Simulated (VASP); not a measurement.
# Al16Si in VASP: relaxation of the atoms with PBE

Aim: the relaxation of the atoms of Al16Si with PBE.

Program: VASP 6.6.1. These are calculated values, not measurements. Logs are shortened: lines on timing, memory, paths and dates and some standing lists are left out, and cuts for length are marked.

### 1 The cell of the first run

The cell holds a slab with vacuum, 17 atoms: a = 8.100 Å, b = 5.728 Å, c = 17.296 Å, α = 90.00°, β = 90.00°, γ = 90.00°.

### 2 Relaxation of the atoms, PBE

INCAR reads:

```
PREC = Accurate
ENCUT = 450
EDIFF = 1E-7
ISMEAR = -1
SIGMA = 0.15
LREAL = False
LASPH = True
NELM = 120
ALGO = Normal
ISIF = 2
LWAVE = False
LCHARG = False
GGA = PE
IBRION = 2
NSW = 80
EDIFFG = -0.03
GGA_COMPAT = False
NELMIN = 4
NELMDL = -8
```

KPOINTS reads:

```
Automatic mesh
0
Gamma
  2 3 1
```

POSCAR reads:

```
Al16Si
1.0
    8.1000000000      0.0000000000      0.0000000000
    0.0000000000      5.7275650000      0.0000000000
    0.0000000000      0.0000000000     17.2956740000
Al Si
16 1
Selective dynamics
Direct
    0.2500000000      0.2500000000      0.0578179300  F F F
    0.7500000000      0.2500000000      0.0578179300  F F F
    0.2500000000      0.7499999900      0.0578179300  F F F
    0.7500000000      0.7499999900      0.0578179300  F F F
    0.0000000000      0.0000000000      0.1406069100  T T T
    0.5000000000      0.0000000000      0.1406069100  T T T
    0.0000000000      0.4999999900      0.1406069100  T T T
    0.5000000000      0.4999999900      0.1406069100  T T T
    0.2500000000      0.2500000000      0.2233958900  T T T
    0.7500000000      0.2500000000      0.2233958900  T T T
    0.2500000000      0.7499999900      0.2233958900  T T T
    0.7500000000      0.7499999900      0.2233958900  T T T
    0.0000000000      0.0000000000      0.3061848700  T T T
    0.5000000000      0.0000000000      0.3061848700  T T T
    0.0000000000      0.4999999900      0.3061848700  T T T
    0.5000000000      0.4999999900      0.3061848700  T T T
    0.3333333300      0.6666666600      0.4044753400  T T T
```

Potentials or basis: VASP PAW PBE potentials, release 64 (Al, Si).

Started as:

```sh
$ cat potpaw_PBE.64/Al/POTCAR potpaw_PBE.64/Si/POTCAR > POTCAR
$ mpirun -np 1 vasp_std > vasp.out
```

OUTCAR:

```text
PREC = Accurate
   ENCUT = 450
   EDIFF = 1E-7
   ISMEAR = -1
   LREAL = False
   LASPH = True
   NELM = 120
   ISIF = 2
   GGA = PE
   IBRION = 2
   NSW = 80
   EDIFFG = -0.03
   NELMIN = 4
   NELMDL = -8

 ion  position               nearest neighbor table
   1  0.250  0.250  0.058-   9 2.86   8 2.86   7 2.86   3 2.86   6 2.86   5 2.86   3 2.86
   2  0.750  0.250  0.058-  10 2.86   8 2.86   7 2.86   4 2.86   6 2.86   5 2.86   4 2.86
   3  0.250  0.750  0.058-  11 2.86   1 2.86   8 2.86   7 2.86   6 2.86   5 2.86   1 2.86
   4  0.750  0.750  0.058-  12 2.86   2 2.86   8 2.86   7 2.86   6 2.86   5 2.86   2 2.86
   5  0.000  0.000  0.141-  13 2.86   7 2.86  10 2.86   9 2.86   1 2.86   2 2.86  12 2.86  11 2.86
                             3 2.86   4 2.86   7 2.86
   6  0.500  0.000  0.141-  14 2.86   8 2.86  10 2.86   9 2.86   1 2.86   2 2.86  12 2.86  11 2.86
                             3 2.86   4 2.86   8 2.86
   7  0.000  0.500  0.141-  15 2.86  10 2.86   9 2.86   2 2.86   1 2.86   5 2.86  12 2.86  11 2.86
                             3 2.86   4 2.86   5 2.86
   8  0.500  0.500  0.141-  16 2.86  10 2.86   9 2.86   2 2.86   1 2.86   6 2.86  12 2.86  11 2.86
                             3 2.86   4 2.86   6 2.86
   9  0.250  0.250  0.223-   1 2.86   7 2.86   8 2.86  15 2.86  16 2.86  11 2.86   6 2.86   5 2.86
                            13 2.86  14 2.86  11 2.86
  10  0.750  0.250  0.223-   2 2.86   7 2.86   8 2.86  15 2.86  16 2.86  12 2.86   6 2.86   5 2.86
                            13 2.86  14 2.86  12 2.86
  11  0.250  0.750  0.223-   3 2.86   9 2.86   8 2.86   7 2.86  15 2.86  16 2.86   6 2.86   5 2.86
                            13 2.86  14 2.86   9 2.86  17 3.24
  12  0.750  0.750  0.223-   4 2.86  10 2.86   8 2.86   7 2.86  15 2.86  16 2.86   6 2.86   5 2.86
                            13 2.86  14 2.86  10 2.86
  13  0.000  0.000  0.306-   5 2.86  15 2.86  10 2.86   9 2.86  12 2.86  11 2.86  15 2.86
  14  0.500  0.000  0.306-   6 2.86  16 2.86  10 2.86   9 2.86  12 2.86  11 2.86  16 2.86  17 2.89

  15  0.000  0.500  0.306-   7 2.86   9 2.86  10 2.86  13 2.86  12 2.86  11 2.86  13 2.86
  16  0.500  0.500  0.306-  17 2.37   8 2.86  10 2.86   9 2.86  14 2.86  11 2.86  12 2.86  14 2.86

  17  0.333  0.667  0.404-  16 2.37  14 2.89  11 3.24

  LATTYP: Found a simple orthorhombic cell.
 ALAT       =     5.7275650000
 B/A-ratio  =     1.4142135445
 C/A-ratio  =     3.0197254854

  Lattice vectors:

 A1 = (   0.0000000000,  -5.7275650000,   0.0000000000)
 A2 = (   8.1000000000,   0.0000000000,   0.0000000000)
 A3 = (   0.0000000000,   0.0000000000,  17.2956740000)

Analysis of symmetry for initial positions (statically):
=====================================================================
 Subroutine PRICEL returns:
 Original cell was already a primitive cell.

 Routine SETGRP: Setting up the symmetry group for a
 simple orthorhombic supercell.

 Subroutine GETGRP returns: Found  1 space group operations
 (whereof  1 operations were pure point group operations)
 out of a pool of  8 trial point group operations.

The static configuration has the point symmetry C_1 .

Analysis of symmetry for dynamics (positions and initial velocities):
=====================================================================
 Subroutine PRICEL returns:
 Original cell was already a primitive cell.

 Routine SETGRP: Setting up the symmetry group for a
 simple orthorhombic supercell.

 Subroutine GETGRP returns: Found  1 space group operations
 (whereof  1 operations were pure point group operations)
 out of a pool of  8 trial point group operations.

The dynamic configuration has the point symmetry C_1 .

Analysis of constrained symmetry for selective dynamics:
=====================================================================
 Subroutine PRICEL returns:
 Original cell was already a primitive cell.

 Routine SETGRP: Setting up the symmetry group for a
 simple orthorhombic supercell.

 Subroutine GETGRP returns: Found  1 space group operations
 (whereof  1 operations were pure point group operations)
 out of a pool of  8 trial point group operations.

The constrained configuration has the point symmetry C_1 .

 Subroutine INISYM returns: Found  1 space group operations
 (whereof  1 operations are pure point group operations),
 and found     1 'primitive' translations

----------------------------------------------------------------------------------------

                                     Primitive cell

  volume of cell :     802.4030

  direct lattice vectors                    reciprocal lattice vectors
     8.100000000  0.000000000  0.000000000     0.123456790  0.000000000  0.000000000
     0.000000000  5.727565000  0.000000000     0.000000000  0.174594265  0.000000000
     0.000000000  0.000000000 17.295674000     0.000000000  0.000000000  0.057817926

  length of vectors
     8.100000000  5.727565000 17.295674000     0.123456790  0.174594265  0.057817926

  position of ions in fractional coordinates (direct lattice)
     0.250000000  0.250000000  0.057817930
     0.750000000  0.250000000  0.057817930
     0.250000000  0.749999990  0.057817930
     0.750000000  0.749999990  0.057817930
     0.000000000  0.000000000  0.140606910
     0.500000000  0.000000000  0.140606910
[... 9 lines left out ...]
     0.500000000  0.499999990  0.306184870
     0.333333330  0.666666660  0.404475340

  ion indices of the primitive-cell ions
   primitive index   ion index
                 1           1
                 2           2
                 3           3
                 4           4
                 5           5
                 6           6
[... 9 lines left out ...]
                16          16
                17          17

----------------------------------------------------------------------------------------

 KPOINTS: Automatic mesh

Automatic generation of k-mesh.
 Grid dimensions read from file:
 generate k-points for:    2    3    1

 Generating k-lattice:

  Cartesian coordinates                     Fractional coordinates (reciprocal lattice)
     0.061728395  0.000000000  0.000000000     0.500000000  0.000000000  0.000000000
     0.000000000  0.058198088  0.000000000     0.000000000  0.333333333  0.000000000
     0.000000000  0.000000000  0.057817926     0.000000000  0.000000000  1.000000000

  Length of vectors
     0.061728395  0.058198088  0.057817926

  Shift w.r.t. Gamma in fractional coordinates (k-lattice)
     0.000000000  0.000000000  0.000000000

 Subroutine IBZKPT returns following result:
 ===========================================

 Found      4 irreducible k-points:

 Following reciprocal coordinates:
            Coordinates               Weight
  0.000000  0.000000  0.000000      1.000000
  0.500000  0.000000  0.000000      1.000000
  0.000000  0.333333  0.000000      2.000000
  0.500000  0.333333  0.000000      2.000000
   k-points           NKPTS =      4   k-points in BZ     NKDIM =      4   number of bands    NBANDS=     35
   number of dos      NEDOS =    301   number of ions     NIONS =     17
   total plane-waves  NPLWV = 268800
   dimension x,y,z NGX =    56 NGY =   40 NGZ =  120
   dimension x,y,z NGXF=   112 NGYF=   80 NGZF=  240
   ions per type =              16   1
   NGX,Y,Z   is equivalent  to a cutoff of  11.49, 11.61, 11.53 a.u.
   NGXF,Y,Z  is equivalent  to a cutoff of  22.99, 23.22, 23.07 a.u.
 SYSTEM =  unknown system
   PREC   = accura    normal or accurate (medium, high low for compatibility)
   ISTART =      0    job   : 0-new  1-cont  2-samecut
   ICHARG =      2    charge: 1-file 2-atom 10-const
   ISPIN  =      1    spin polarized calculation?
   LNONCOLLINEAR =      F non collinear calculations
   LSORBIT =      F    spin-orbit coupling
   LASPH  =      T    aspherical Exc in radial PAW
   ENCUT  =  450.0 eV  33.07 Ry    5.75 a.u.  14.01  9.91 29.92*2*pi/ulx,y,z
   NELM   =    120;   NELMIN=  4; NELMDL= -8     # of ELM steps
   EDIFF  = 0.1E-06   stopping-criterion for ELM
   LREAL  =      F    real-space projection
   EDIFFG = -.3E-01   stopping-criterion for IOM
   NSW    =     80    number of steps for IOM
   IBRION =      2    ionic relax: 0-MD 1-quasi-New 2-CG
   NFREE  =      1    steps in history (QN), initial steepest desc. (CG)
   ISIF   =      2    stress and relaxation
   ISYM   =      2    0-nonsym 1-usesym 2-fastsym
   POTIM  = 0.5000    time-step for ionic-motion
   TEBEG  =    0.0;   TEEND  =   0.0 temperature during run
   PSTRESS=    0.0 pullay stress
   NELECT =      52.0000    total number of electrons
   NUPDOWN=      -1.0000    fix difference up-down
   EMIN   =  10.00;   EMAX   =-10.00  energy-range for DOS
   EFERMI =   0.00;   METHOD = LEGACY
   ISMEAR =    -1;   SIGMA  =   0.15  broadening in eV -4-tet -1-fermi 0-gaus
   EFERMI_NEDOS =   21; number of points for ismear=-14 and -15
   IALGO  =     38    algorithm
   IMIX   =      4    mixing-type and parameters
     AMIX     =   0.40;   BMIX     =  1.00
     AMIX_MAG =   1.60;   BMIX_MAG =  1.00
  volume/ion in A,a.u.               =      47.20       318.52
  Fermi-wavevector in a.u.,A,eV,Ry     =   0.657575  1.242636  5.883220  0.432404
  Thomas-Fermi vector in A             =   1.729125
   LORBIT       =      0    0 simple, 1 ext, 2 COOP (PROOUT), +10 PAW based schemes
   GGA     = PE    functional components
   LHFCALC =     F    Hartree Fock is set to
   AEXX    =    0.0000 exact exchange contribution
   IVDW    =     0    specifies the selected vdW correction
   LEPSILON=     F    determine dielectric tensor
   LRPA    =     F    only Hartree local field effects (RPA)
 conjugate gradient relaxation of ions
 non-spin polarized calculation
  energy-cutoff  :      450.00
  volume of cell :      802.40
 maximum number of plane-waves:     17398
   NGX = 29   NGY = 19   NGZ = 59

--------------------------------------- Ionic step        1  -------------------------------------------

 number of electron      52.0000000 magnetization

 Free energy of the ion-electron system (eV)
  ---------------------------------------------------
  ext. energy  EPLUGINS =         0.00000000
  ---------------------------------------------------
  free energy    TOTEN  =       -58.80279950 eV

  energy without entropy =      -58.12690711  energy(sigma->0) =      -58.46485330

------------------------ aborting loop because EDIFF is reached ----------------------------------------

  FORCE on cell =-STRESS in cart. coord.  units (eV):
  Direction    XX          YY          ZZ          XY          YZ          ZX
  --------------------------------------------------------------------------------------
  -------------------------------------------------------------------------------------
  Total       -3.6684966    -10.0488046     -8.0992511     -1.2787546      2.0678346     -0.4644311
  in kB       -7.3249754    -20.0646896    -16.1719694     -2.5533200      4.1288951     -0.9273407
  external PRESSURE =     -14.5205448 kB  Pullay stress =       0.0000000 kB
[... 134 lines left out ...]
  FREE ENERGIE OF THE ION-ELECTRON SYSTEM (eV)
  ---------------------------------------------------
  free  energy   TOTEN  =       -59.2256125719 eV

  energy  without entropy=      -58.5920001574  energy(sigma->0) =      -58.90880636

[... ionic steps 4 to 21 ...]

--------------------------------------- Ionic step       22  -------------------------------------------

 number of electron      51.9999999 magnetization

------------------------ aborting loop because EDIFF is reached ----------------------------------------
[... 97 lines left out ...]
--------------------------------------- Ionic step       24  -------------------------------------------

 number of electron      52.0000000 magnetization

 Free energy of the ion-electron system (eV)
  ---------------------------------------------------
  ext. energy  EPLUGINS =         0.00000000
  ---------------------------------------------------
  free energy    TOTEN  =       -60.07230414 eV

  energy without entropy =      -59.50888531  energy(sigma->0) =      -59.79059472

 E-fermi :   0.0433     XC(G=0):  -4.6736

 val. band max:        0.0169115825   @ k =   0.0000   0.0000   0.0000
 cond. band min:       0.0753462238   @ k =   0.0000   0.3333   0.0000
 fundamental gap:      0.0584346413
 Fermi energy:         0.0433136608

 k-point     1 :       0.0000    0.0000    0.0000
  band No.  band energies     occupation
      1     -10.3552      2.00000
      2      -8.7557      2.00000
      3      -7.9735      2.00000
      4      -7.8837      2.00000
      5      -6.6912      2.00000
      6      -5.8153      2.00000
[... 27 lines left out ...]
     34       1.8854      0.00001
     35       1.9178      0.00001

 k-point     2 :       0.5000    0.0000    0.0000
  band No.  band energies     occupation
      1     -10.0591      2.00000
      2      -9.4543      2.00000
      3      -8.4101      2.00000
      4      -7.1642      2.00000
      5      -6.1296      2.00000
      6      -5.4657      2.00000
[... 27 lines left out ...]
     34       1.6966      0.00003
     35       1.8727      0.00001

 k-point     3 :       0.0000    0.3333    0.0000
  band No.  band energies     occupation
      1      -9.8963      2.00000
      2      -8.6946      2.00000
      3      -7.9790      2.00000
      4      -7.4848      2.00000
      5      -7.4007      2.00000
      6      -6.5823      2.00000
[... 27 lines left out ...]
     34       1.9298      0.00001
     35       1.9969      0.00000

 k-point     4 :       0.5000    0.3333    0.0000
  band No.  band energies     occupation
      1      -9.6384      2.00000
      2      -8.9589      2.00000
      3      -8.3724      2.00000
      4      -7.5536      2.00000
      5      -7.4776      2.00000
      6      -6.6749      2.00000
[... 71 lines left out ...]
  FREE ENERGIE OF THE ION-ELECTRON SYSTEM (eV)
  ---------------------------------------------------
  free  energy   TOTEN  =       -60.0723041380 eV

  energy  without entropy=      -59.5088853060  energy(sigma->0) =      -59.79059472

 reached required accuracy - stopping structural energy minimisation
```

It took 1.6 h on 1 thread of Intel Xeon 8259CL, shared host; peak memory 0.67 GiB.

Results:

```
Free energy               : -60.0723 eV
Energy gained by relaxing : 74.7 meV/atom
Ionic steps               : 24
Band gap on the k mesh    : 0.02 eV (least direct gap 0.19 eV)
```

Step by step:
```tsv
step	energy change (eV)	largest force on free atoms (eV/Å)	pressure (GPa)
1	0.0000	1.3426	-1.45
2	-0.1705	1.3796	-1.48
3	-0.4228	1.5667	-1.40
4	-0.5742	1.2747	-1.29
5	-0.7153	1.0801	-0.97
6	-0.8399	0.7218	-0.91
7	-0.9229	1.0127	-0.73
8	-1.0411	0.4382	-0.79
9	-1.0822	0.6627	-0.79
10	-1.1640	0.3925	-0.75
11	-1.1862	0.4388	-0.67
12	-1.2304	0.2184	-0.58
13	-1.2323	0.2570	-0.56
14	-1.2513	0.0922	-0.54
15	-1.2518	0.1035	-0.54
16	-1.2580	0.0679	-0.52
17	-1.2606	0.0797	-0.49
18	-1.2637	0.0519	-0.47
19	-1.2644	0.0836	-0.46
20	-1.2665	0.0755	-0.44
21	-1.2666	0.0870	-0.44
22	-1.2683	0.0387	-0.41
23	-1.2687	0.0392	-0.39
24	-1.2695	0.0236	-0.39
```

Final structure:
```xyz
17
Lattice="8.1000 0.0000 0.0000 0.0000 5.7276 0.0000 0.0000 0.0000 17.2957" Properties=species:S:1:pos:R:3 pbc="T T T"
Al    2.0250    1.4319    1.0000
Al    6.0750    1.4319    1.0000
Al    2.0250    4.2957    1.0000
Al    6.0750    4.2957    1.0000
Al    8.0973    5.7252    2.2975
Al    4.0717    0.0049    2.2915
Al    8.0995    2.8441    2.3001
Al    4.0696    2.8485    2.2922
Al    2.0463    1.4133    3.6204
Al    6.1037    1.4147    3.8511
Al    2.0517    4.2798    3.6063
Al    6.0976    4.2807    3.8823
Al    0.1552    0.0429    5.0798
Al    3.9521    0.0500    5.0772
Al    0.1585    2.7764    5.0805
Al    3.9575    2.7761    5.0735
Si    2.0628    4.2742    6.1368
```

Caveat: the smearing spreads over this small gap; there is no dipole correction, which matters where the two faces differ.

The gap in the log of VASP goes by the Fermi energy; the results here count the filled bands.